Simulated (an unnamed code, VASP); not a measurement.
# Two plane-wave programs on SiC

```xyz
4
Lattice="2.9225 0.0000 0.0000 -1.4612 2.5309 0.0000 0.0000 0.0000 4.6081" Properties=species:S:1:pos:R:3 pbc="T T T"
Si    0.0000    1.6873    0.0036
Si    1.4612    0.8436    2.3076
C     0.0000    1.6873    1.7706
C     1.4612    0.8436    4.0746
```

Alike in both runs: functional LDA; k mesh 12 × 12 × 6; occupations gaussian, width 0.05 eV; no spin polarisation.

The unnamed code relaxed the structure, and its values are those at the end. VASP's run is a single point on that final structure, the one shown.

|  | VASP | unnamed code |
| --- | --- | --- |
| version | VASP 6.6.1 | unnamed code |
| potentials or method | VASP PAW LDA potentials, release 64 (Si, C), cutoff 520 eV | scalar-relativistic, plane waves, PAW |
| valence electrons in the cell | 16 | 16 |

VASP gave:

* gap on the k mesh at the Fermi level (eV): 1.74
* least direct gap on the mesh (eV): 3.94

What did the unnamed code give for the same quantities?

gap on the k mesh at the Fermi level (eV): 1.76; least direct gap on the mesh (eV): 3.96.

LDA's correlation is that of Perdew and Zunger in VASP and of Perdew and Wang (1992) in the unnamed code. The unnamed code's warnings: stress scf threshold loose.

Cost of the runs:

- unnamed code: 28 s of wall time on 1 thread of an Arm Neoverse N1, started by `dft run input.yaml --threads 1 --pin off --max-ram 2048MiB --backend cpu --events-out ev --progress --plain --runs-dir out`.

Each time is that of a single run on a shared host, so it is rough. The unnamed code's time covers its whole relaxation, of 4 steps. The unnamed code was a development build.
